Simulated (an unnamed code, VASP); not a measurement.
One calculation of BP, two programs

```
B P
1.0
    -0.01821    2.26453    2.26453
     2.26453   -0.01821    2.26453
     2.26453    2.26453   -0.01821
B P
1 1
Direct
  0.99965 0.99965 0.99965
  0.25035 0.25035 0.25035
```

Alike in both runs: task single point; functional PBEsol; k mesh 9 × 9 × 9; no spin polarisation.

|  | VASP | unnamed code |
| --- | --- | --- |
| version | VASP 6.6.1 | unnamed code |
| potentials or method | VASP PAW PBE potentials, release 64 (B, P), cutoff 500 eV | scalar-relativistic, plane waves, PAW |
| occupations | gaussian, width 0.01 eV | fixed |
| valence electrons in the cell | 8 | 8 |

|  | VASP | unnamed code | unnamed code less VASP |
| --- | --- | --- | --- |
| gap on the k mesh at the Fermi level (eV) | 1.08 | 1.08 | +0.004 |
| least direct gap on the mesh (eV) | 3.22 | 3.22 | +0.006 |

VASP's potentials were made for PBE, not for PBEsol, and the unnamed code warns of the same on its side.

Run times:

|  | VASP | unnamed code |
| --- | --- | --- |
| wall time | not given | 1.3 s |
| run on | 1 core | 3 threads |
| processor | Intel Xeon Platinum 8375C (Ice Lake) | Intel Xeon at 2.3 GHz |
| launch command | `mpirun -np 1 vasp_std > vasp.out` | `dft run input.yaml --threads 3 --pin off --max-ram 6144MiB --backend cpu --events-out ev --progress --plain --runs-dir out` |

Each run was timed once on a host shared with other jobs, which can slow it. A run may also have computed things that aren't shown. The unnamed code was a development build.
